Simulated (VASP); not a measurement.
The system is InP.

```
In P
1.0
     0.00000    2.93050    2.93050
     2.93050    0.00000    2.93050
     2.93050    2.93050    0.00000
In P
1 1
Direct
  0.00000 0.00000 0.00000
  0.75000 0.75000 0.75000
```

```yaml
Program: VASP 6.6.1
Task: relaxation of cell and atoms
Functional: PBE-based screened hybrid with 25 % exact exchange
Potentials_or_basis: VASP PAW PBE potentials, release 64 (In_d, P)
Cutoff: 600 eV
k_mesh: 4 × 4 × 4
Occupations: fermi-dirac, width 0.05 eV
Spin: no spin polarisation
```

At the start: pressure 1.9 GPa; volume 25.17 Å³/atom.

Q: Where does the relaxation end?

A: Over 3 steps the energy falls by 3.9 meV/atom and the volume is 25.84 Å³/atom (+2.7 %); space group F-43m (No. 216, to 0.1 Å) before and after.

Step by step:
| step | energy change (eV) | largest force (eV/Å) | pressure (GPa) | volume (Å³) |
| --- | --- | --- | --- | --- |
| 1 | 0.0000 | 0.0000 | 1.87 | 50.33 |
| 2 | -0.0049 | 0.0000 | -1.06 | 52.51 |
| 3 | -0.0077 | 0.0000 | -0.01 | 51.68 |

Final structure:
```
CELL_PARAMETERS angstrom
0.00000 2.95633 2.95633
2.95633 0.00000 2.95633
2.95633 2.95633 0.00000
ATOMIC_POSITIONS crystal
In 0.00000 0.00000 0.00000
P 0.75000 0.75000 0.75000
```

Caveat: the k points lie up to 0.46 Å⁻¹ apart in the final cell; the PAW data sets were made with another functional, which shifts forces and pressure a little.

Cost: the VASP run behind this (2 atoms in its input) took 18 min of wall time on one MPI rank of AMD EPYC 9R45 (Zen 5). Launch command: `mpirun -np 1 vasp_std > vasp.out`. The host was shared with other jobs, which can slow a run.
